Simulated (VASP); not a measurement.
Here is a VASP 6.6.1 calculation.

Contents of INCAR:

```
SYSTEM = B26P27Au
PREC = Accurate
ENCUT = 420
EDIFF = 1E-8
ISMEAR = -1
SIGMA = 0.01
LREAL = .False.
LASPH = .True.
NELM = 120
ALGO = Normal
ISIF = 2
LWAVE = .False.
LCHARG = .False.
GGA = PE
LEFG = .True.
NBANDS = 145
GGA_COMPAT = .False.
```

The input KPOINTS:

```
Automatic mesh
0
Gamma
  3 3 3
  0 0 0
```

POSCAR

```
B26P27Au
1.0
    0.0000000000      6.7982171535      6.7982171535
    6.7982171535      0.0000000000      6.7982171535
    6.7982171535      6.7982171535      0.0000000000
Au B P
1 26 27
Direct
    0.0000000000      0.0000000000      0.0000000000
    0.0000000000      0.0000000000      0.3333333333
    0.0000000000      0.0000000000      0.6666666667
    0.0000000000      0.3333333333      0.0000000000
    0.0000000000      0.3333333333      0.3333333333
    0.0000000000      0.3333333333      0.6666666667
    0.0000000000      0.6666666667      0.0000000000
    0.0000000000      0.6666666667      0.3333333333
    0.0000000000      0.6666666667      0.6666666667
    0.3333333333      0.0000000000      0.0000000000
    0.3333333333      0.0000000000      0.3333333333
    0.3333333333      0.0000000000      0.6666666667
    0.3333333333      0.3333333333      0.0000000000
    0.3333333333      0.3333333333      0.3333333333
    0.3333333333      0.3333333333      0.6666666667
    0.3333333333      0.6666666667      0.0000000000
    0.3333333333      0.6666666667      0.3333333333
    0.3333333333      0.6666666667      0.6666666667
    0.6666666667      0.0000000000      0.0000000000
    0.6666666667      0.0000000000      0.3333333333
    0.6666666667      0.0000000000      0.6666666667
    0.6666666667      0.3333333333      0.0000000000
    0.6666666667      0.3333333333      0.3333333333
    0.6666666667      0.3333333333      0.6666666667
    0.6666666667      0.6666666667      0.0000000000
    0.6666666667      0.6666666667      0.3333333333
    0.6666666667      0.6666666667      0.6666666667
    0.2500000000      0.2500000000      0.2500000000
    0.2500000000      0.2500000000      0.5833333333
    0.2500000000      0.2500000000      0.9166666667
    0.2500000000      0.5833333333      0.2500000000
    0.2500000000      0.5833333333      0.5833333333
    0.2500000000      0.5833333333      0.9166666667
    0.2500000000      0.9166666667      0.2500000000
    0.2500000000      0.9166666667      0.5833333333
    0.2500000000      0.9166666667      0.9166666667
    0.5833333333      0.2500000000      0.2500000000
    0.5833333333      0.2500000000      0.5833333333
    0.5833333333      0.2500000000      0.9166666667
    0.5833333333      0.5833333333      0.2500000000
    0.5833333333      0.5833333333      0.5833333333
    0.5833333333      0.5833333333      0.9166666667
    0.5833333333      0.9166666667      0.2500000000
    0.5833333333      0.9166666667      0.5833333333
    0.5833333333      0.9166666667      0.9166666667
    0.9166666667      0.2500000000      0.2500000000
    0.9166666667      0.2500000000      0.5833333333
    0.9166666667      0.2500000000      0.9166666667
    0.9166666667      0.5833333333      0.2500000000
    0.9166666667      0.5833333333      0.5833333333
    0.9166666667      0.5833333333      0.9166666667
    0.9166666667      0.9166666667      0.2500000000
    0.9166666667      0.9166666667      0.5833333333
    0.9166666667      0.9166666667      0.9166666667
```

Potentials or basis: VASP PAW PBE potentials, release 64 (Au, B, P).

Command:

```console
$ cat potpaw_PBE.64/Au/POTCAR potpaw_PBE.64/B/POTCAR potpaw_PBE.64/P/POTCAR > POTCAR
$ mpirun -np 1 vasp_std > vasp.out
```

**Question.** Estimate the pressure.

**Answer.** 10.4 GPa.

**Question.** Predict the band gap on the k mesh.

**Answer.** Zero (bands 112 and 113 overlap by 0.57 eV).

**Question.** Predict the largest force.

**Answer.** 11.708 eV/Å.

Forces on the atoms (eV/Å):
```
Au   0.000  0.000  0.000
B    0.136  0.136 -0.162
B   -0.136 -0.136 -0.162
B    0.136 -0.162  0.136
B   -0.016  0.016  0.016
B    0.162 -0.136  0.136
B   -0.136 -0.162 -0.136
B    0.162  0.136 -0.136
B   -0.003  0.003  0.003
B   -0.162  0.136  0.136
B    0.016 -0.016  0.016
B   -0.136  0.162  0.136
B    0.016  0.016 -0.016
B   -0.016 -0.016 -0.016
B    0.000  0.000  0.029
B   -0.136  0.136  0.162
B    0.000  0.029  0.000
B   -0.029  0.000  0.000
B   -0.162 -0.136 -0.136
B    0.136  0.162 -0.136
B    0.003 -0.003  0.003
B    0.136 -0.136  0.162
B    0.029  0.000  0.000
B    0.000 -0.029  0.000
B    0.003  0.003 -0.003
B    0.000  0.000 -0.029
B   -0.003 -0.003 -0.003
P    0.000  0.000  0.000
P    0.058  0.058 -0.042
P   -0.058 -0.058 -0.042
P    0.058 -0.042  0.058
P    0.006 -0.006 -0.006
P    0.042 -0.058  0.058
P   -0.058 -0.042 -0.058
P    0.042  0.058 -0.058
P   -6.760  6.760  6.760
P   -0.042  0.058  0.058
P   -0.006  0.006 -0.006
P   -0.058  0.042  0.058
P   -0.006 -0.006  0.006
P    0.006  0.006  0.006
P    0.000  0.000  0.002
P   -0.058  0.058  0.042
P    0.000  0.002  0.000
P   -0.002  0.000  0.000
P   -0.042 -0.058 -0.058
P    0.058  0.042 -0.058
P    6.760 -6.760  6.760
P    0.058 -0.058  0.042
P    0.002  0.000  0.000
P    0.000 -0.002  0.000
P    6.760  6.760 -6.760
P    0.000  0.000 -0.002
P   -6.760 -6.760 -6.760
```

Caveat: without QUAD_EFG the Cq values of the log hold for a quadrupole moment of 1 mb, not for the nuclei; spin-orbit coupling is left out, which moves the levels of the heavy elements.

The VASP run behind this (54 atoms in its input) took 23 min of wall time on one MPI rank of Intel Xeon 8259CL. The host was shared, so the time is rough.
